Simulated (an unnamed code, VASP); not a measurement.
**Bi in VASP and in the unnamed code**

INCAR

```
ALGO = Fast ; EDIFF = 1E-6
ENCUT = 520 ; GGA = PS
ISIF = 2 ; ISMEAR = 0
LASPH = True ; LCHARG = False
LREAL = False ; LWAVE = False
NBANDS = 22 ; NELM = 60
PREC = Accurate ; SIGMA = 0.15
```

File KPOINTS:

```
k-points
0
Gamma
  12 12 12
```

POSCAR

```
Bi
1.0
    2.2729996784      1.3123169762      3.9540000000
   -2.2729996784      1.3123169762      3.9540000000
    0.0000000000     -2.6246339523      3.9540000000
Bi
2
Direct
    0.2338900000      0.2338900000      0.2338900000
    0.7661100000      0.7661100000      0.7661100000
```

Input for the unnamed code:

```yaml
crystal:
  lattice:
    - [2.2729996784, 1.3123169762, 3.954]
    - [-2.2729996784, 1.3123169762, 3.954]
    - [0.0, -2.6246339523, 3.954]
  atoms:
    - { symbol: Bi, position: [0.23389, 0.23389, 0.23389] }
    - { symbol: Bi, position: [0.76611, 0.76611, 0.76611] }
basis:
  ecutwfc: 420
kpoints:
  mp_grid: { grid: [12, 12, 12] }
hamiltonian:
  xc: pbesol
scf:
  occupations: { method: gaussian, width: 0.15 }
output:
  forces: true
  stress: true
  eigenvalues: true
  write_density: true
  write_potential: true
  elf: true
  volumetric_format: npy
```

Alike in both runs: task single point; functional PBEsol; k mesh 12 × 12 × 12; occupations gaussian, width 0.15 eV; no spin polarisation.

|  | VASP | unnamed code |
| --- | --- | --- |
| version | VASP 6.6.1 | unnamed code |
| potentials or method | VASP PAW PBE potentials, release 64 (Bi_d) | scalar-relativistic, plane waves, PAW |
| plane-wave cutoff (eV) | 520 | 420 |
| valence electrons in the cell | 30 | 30 |

|  | VASP | unnamed code | unnamed code less VASP |
| --- | --- | --- | --- |
| gap on the k mesh at the Fermi level (eV) | none | none | - |
| pressure (GPa) | -0.7 | -0.6 | +0.08 |
| traceless stress, the component that is largest in VASP (GPa) | 0.11 | 0.10 | -0.009 |
| rms of the force components (eV/Å) | 0.075 | 0.071 | -0.0034 |

VASP's potentials were made for PBE, not for PBEsol. Atom by atom the forces differ by 0.003 eV/Å (rms over components). A gap of «none» marks a metal or a gap that the smearing closes.

Neither program's run includes spin-orbit coupling.

Run times:

- unnamed code: 20 s of wall time on 1 thread of an Arm Neoverse V1, started by `dft run input.yaml --threads 1 --pin off --max-ram 2560MiB --backend cpu --events-out ev --progress --plain --runs-dir out`.

Each run was timed once on a host shared with other jobs, which can slow it. A time includes anything else that the run computed. The unnamed code was a development build.
